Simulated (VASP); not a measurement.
# YCdC4N4 (P-43m) in VASP: further runs, part 3 of 3

VASP 6.6.1. Earlier steps stand in the parts before.

### Step 6. Single point, PBE, collinear spin, ferromagnetic start

This run uses another cell than the first one, of 23.99 Å³/atom.

Contents of INCAR:

```
PREC = Accurate ; ENCUT = 520
EDIFF = 1E-6 ; ISMEAR = 0
SIGMA = 0.1 ; LREAL = False
LASPH = True ; NELM = 150
ALGO = Normal ; ISIF = 2
LWAVE = False ; LCHARG = False
ISPIN = 2 ; MAGMOM = 0 0 1 1 1 1 1 1 1 1
LORBIT = 11 ; LMAXMIX = 4
GGA = PE ; NBANDS = 44
```

Contents of KPOINTS:

```
regular mesh
0
Gamma
  4 4 4
```

Contents of POSCAR:

```
YCdC4N4
1.0
    6.2134436000      0.0000000000      0.0000000000
    0.0000000000      6.2134436000      0.0000000000
    0.0000000000      0.0000000000      6.2134436000
Y Cd C N
1 1 4 4
Direct
    0.5000000000      0.5000000000      0.5000000000
    0.0000000000      0.0000000000      0.0000000000
    0.1859319800      0.1859319800      0.1859319800
    0.1859319800      0.8140680200      0.8140680200
    0.8140680200      0.1859319800      0.8140680200
    0.8140680200      0.8140680200      0.1859319800
    0.2946478300      0.2946478300      0.2946478300
    0.2946478300      0.7053521700      0.7053521700
    0.7053521700      0.2946478300      0.7053521700
    0.7053521700      0.7053521700      0.2946478300
```

Potentials or basis: VASP PAW PBE potentials, release 64 (Y_sv, Cd, C, N).

On the command line:

```bash
cat potpaw_PBE.64/Y_sv/POTCAR potpaw_PBE.64/Cd/POTCAR potpaw_PBE.64/C/POTCAR potpaw_PBE.64/N/POTCAR > POTCAR
mpirun -np 1 vasp_std > vasp.out
```

OUTCAR:

```text
PREC = Accurate
   ENCUT = 520
   EDIFF = 1E-6
   ISMEAR = 0
   LREAL = False
   LASPH = True
   NELM = 150
   ISIF = 2
   ISPIN = 2
   LORBIT = 11
   GGA = PE

 ion  position               nearest neighbor table
   1  0.500  0.500  0.500-   7 2.21   8 2.21   9 2.21  10 2.21
   2  0.000  0.000  0.000-   3 2.00   4 2.00   5 2.00   6 2.00
   3  0.186  0.186  0.186-   7 1.17   2 2.00
   4  0.186  0.814  0.814-   8 1.17   2 2.00
   5  0.814  0.186  0.814-   9 1.17   2 2.00
   6  0.814  0.814  0.186-  10 1.17   2 2.00
   7  0.295  0.295  0.295-   3 1.17   1 2.21
   8  0.295  0.705  0.705-   4 1.17   1 2.21
   9  0.705  0.295  0.705-   5 1.17   1 2.21
  10  0.705  0.705  0.295-   6 1.17   1 2.21

  LATTYP: Found a simple cubic cell.
 ALAT       =     6.2134436000

  Lattice vectors:

 A1 = (   6.2134436000,   0.0000000000,   0.0000000000)
 A2 = (   0.0000000000,   6.2134436000,   0.0000000000)
 A3 = (   0.0000000000,   0.0000000000,   6.2134436000)

Analysis of symmetry for initial positions (statically):
[... 1100 lines left out ...]

 POSITION                                       TOTAL-FORCE (eV/Angst)
 -----------------------------------------------------------------------------------
      3.10672      3.10672      3.10672        -0.000000      0.000000      0.000000
      0.00000      0.00000      0.00000        -0.000000      0.000000      0.000000
      1.15528      1.15528      1.15528         0.995784      0.995784      0.995784
      1.15528      5.05817      5.05817         0.995784     -0.995784     -0.995784
      5.05817      1.15528      5.05817        -0.995784      0.995784     -0.995784
      5.05817      5.05817      1.15528        -0.995784     -0.995784      0.995784
      1.83078      1.83078      1.83078         0.279865      0.279865      0.279865
      1.83078      4.38267      4.38267         0.279865     -0.279865     -0.279865
      4.38267      1.83078      4.38267        -0.279865      0.279865     -0.279865
      4.38267      4.38267      1.83078        -0.279865     -0.279865      0.279865
 -----------------------------------------------------------------------------------
    total drift:                                0.000000      0.000000      0.000000

  FREE ENERGIE OF THE ION-ELECTRON SYSTEM (eV)
  ---------------------------------------------------
  free  energy   TOTEN  =       -74.7583237455 eV

  energy  without entropy=      -74.7177377018  energy(sigma->0) =      -74.73803072

 total charge

# of ion       s       p       d       f       tot
--------------------------------------------------
    1        2.186   6.419   1.168   0.104   9.878
    2        0.522   0.743   9.505   0.000  10.770
    3        0.968   1.636   0.000   0.000   2.604
    4        0.968   1.636   0.000   0.000   2.604
    5        0.968   1.636   0.000   0.000   2.604
    6        0.968   1.636   0.000   0.000   2.604
    7        1.310   2.618   0.000   0.000   3.928
    8        1.310   2.618   0.000   0.000   3.928
    9        1.310   2.618   0.000   0.000   3.928
   10        1.310   2.618   0.000   0.000   3.928
--------------------------------------------------
tot         11.819  24.180  10.674   0.104  46.777

 magnetization (x)

# of ion       s       p       d       f       tot
--------------------------------------------------
    1        0.004   0.012   0.332   0.001   0.348
    2       -0.003  -0.004   0.026   0.000   0.019
    3        0.005   0.058   0.000   0.000   0.063
    4        0.005   0.058   0.000   0.000   0.063
    5        0.005   0.058   0.000   0.000   0.063
    6        0.005   0.058   0.000   0.000   0.063
    7       -0.001  -0.007   0.000   0.000  -0.008
    8       -0.001  -0.007   0.000   0.000  -0.008
    9       -0.001  -0.007   0.000   0.000  -0.008
   10       -0.001  -0.007   0.000   0.000  -0.008
--------------------------------------------------
tot          0.016   0.213   0.358   0.001   0.588
```

OSZICAR:

```text
N       E                     dE             d eps       ncg     rms          rms(c)
DAV:   1     0.401189160784E+03    0.40119E+03   -0.27324E+04  1760   0.117E+03
DAV:   2    -0.413401133375E+02   -0.44253E+03   -0.42694E+03  2212   0.302E+02
DAV:   3    -0.822186539012E+02   -0.40879E+02   -0.40415E+02  2456   0.878E+01
DAV:   4    -0.836860148244E+02   -0.14674E+01   -0.14589E+01  2540   0.143E+01
DAV:   5    -0.837210808160E+02   -0.35066E-01   -0.35051E-01  2468   0.182E+00    0.450E+01
DAV:   6    -0.750903289509E+02    0.86308E+01   -0.26565E+01  2108   0.427E+01    0.342E+01
DAV:   7    -0.747855514492E+02    0.30478E+00   -0.87312E+00  2120   0.141E+01    0.180E+01
DAV:   8    -0.747448444515E+02    0.40707E-01   -0.10435E+00  2392   0.476E+00    0.450E+00
DAV:   9    -0.747520319028E+02   -0.71875E-02   -0.12943E-01  2028   0.193E+00    0.162E+00
DAV:  10    -0.747555502109E+02   -0.35183E-02   -0.16324E-02  2180   0.739E-01    0.446E-01
DAV:  11    -0.747575916787E+02   -0.20415E-02   -0.45331E-03  2300   0.382E-01    0.213E-01
DAV:  12    -0.747580217237E+02   -0.43005E-03   -0.77975E-04  2004   0.159E-01    0.982E-02
DAV:  13    -0.747582436133E+02   -0.22189E-03   -0.18454E-04  2108   0.738E-02    0.517E-02
DAV:  14    -0.747583078245E+02   -0.64211E-04   -0.84687E-05  2320   0.485E-02    0.208E-02
DAV:  15    -0.747583182694E+02   -0.10445E-04   -0.12927E-05  2408   0.174E-02    0.148E-02
DAV:  16    -0.747583231927E+02   -0.49233E-05   -0.43459E-06  1740   0.110E-02    0.570E-03
DAV:  17    -0.747583237455E+02   -0.55282E-06   -0.16565E-06  1540   0.721E-03
   1 F= -.74758324E+02 E0= -.74738031E+02  d E =-.405860E-01  mag=     0.9980
```

stdout:

```text
POSCAR found type information on POSCAR Y CdC N
 POSCAR found :  4 types and      10 ions
 scaLAPACK will be used
 LDA part: xc-table for (Slater+PW92), standard interpolation
 POSCAR, INCAR and KPOINTS ok, starting setup
 FFT: planning ... GRIDC
 FFT: planning ... GRID_SOFT
 FFT: planning ... GRID
 WAVECAR not read
 entering main loop
```

It took 3.2 min on 1 thread of AMD EPYC 9R45 (Zen 5), shared host; peak memory 0.48 GiB.

What came out:

* Free energy: -74.7583 eV
* Pressure: 8.0 GPa
* Largest force: 1.725 eV/Å
* Band gap on the k mesh: zero (filled and empty bands overlap)
* Net moment: 1.00 μB per cell
* Site moments: Y +0.35; Cd +0.02; C +0.06; N -0.01 μB
* Valence electrons inside the program's atomic spheres: Y 9.88; Cd 10.77; C 2.60; N 3.93

Forces in eV/Å, atoms in the order of the input:
```
Y    0.000  0.000  0.000
Cd   0.000  0.000  0.000
C    0.996  0.996  0.996
C    0.996 -0.996 -0.996
C   -0.996  0.996 -0.996
C   -0.996 -0.996  0.996
N    0.280  0.280  0.280
N    0.280 -0.280 -0.280
N   -0.280  0.280 -0.280
N   -0.280 -0.280  0.280
```

Caveat: the cell stands under pressure; forces of over 1 eV/Å act on the atoms, so gaps and moduli don't describe the material at rest.

### Step 7. Overview

```csv
task,spin,cell,k mesh,cutoff (eV),gap on the mesh (eV),pressure (GPa),largest force (eV/Å)
single point,off,"a = 6.548 Å, 10 atoms, atomic positions A",4 × 4 × 4,520,none,0.4,0.36
single point,off,"a = 6.213 Å, 10 atoms, atomic positions B",4 × 4 × 4,520,none,8.0,1.68
single point,off,"a = 6.552 Å, 10 atoms, atomic positions C",6 × 6 × 6,520,none,0.3,0.37
relaxation of cell and atoms,off,"relaxed from a = 6.213 Å, 10 atoms, atomic positions B",4 × 4 × 4,600,none,0.1,0.02
single point,"collinear, ferromagnetic start","a = 6.213 Å, 10 atoms, atomic positions B",4 × 4 × 4,520,none,8.0,1.72
```

Alike in all rows: level PBE; potentials or basis VASP PAW PBE potentials, release 64 (Y_sv, Cd, C, N); smearing gaussian 0.1 eV.

Caveats: an odd number of electrons without spin polarisation forces a metal (at least some runs); a magnetic or distorted state may lie lower (at least some runs); the cell stands under pressure (at least some runs); the volume moved by over 15 % at a fixed basis, so the end points are rough (at least some runs); forces of over 1 eV/Å act on the atoms, so gaps and moduli don't describe the material at rest (at least some runs).

Absolute energies hang on the potentials; compare differences alone.
